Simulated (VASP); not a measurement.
The system is RaS.

```
Ra S
1.0
     3.94074    0.00000    0.00000
     0.00000    3.94074    0.00000
     0.00000    0.00000    3.94074
Ra S
1 1
Direct
  0.00000 0.00000 0.00000
  0.50000 0.50000 0.50000
```

Base run:

```yaml
Program: VASP 6.6.1
Functional: r2SCAN
Potentials_or_basis: VASP PAW PBE potentials, release 64 (Ra_sv, S)
Cutoff: 550 eV
k_mesh: 6 × 6 × 6
Occupations: gaussian, width 0.05 eV
Spin: no spin polarisation
```

Its results: band gap on the k mesh 2.33 eV; pressure 0.0 GPa.

Q: The run is repeated on the same cell with these changes: dispersion from none to D4. What comes out?

A: Band gap on the k mesh 2.33 eV; pressure -0.6 GPa.

Dispersion adds attraction, which lowers the pressure at fixed volume and, as a term added to the energy, leaves the levels alone.

Caveats: the PAW data sets were made with another functional, which shifts forces and pressure a little; spin-orbit coupling is left out, which moves the levels of the heavy elements.

A k mesh can miss the band edges.

Wall time of the runs with 2 atoms in the input: r2SCAN single point, 46 s; r2SCAN+D4 single point, 47 s. They ran on one MPI rank of Intel Xeon Platinum 8488C (Sapphire Rapids). Launch command: `mpirun -np 1 vasp_std > vasp.out`. This isn't a like-for-like benchmark. The hosts were shared, so the times are rough.
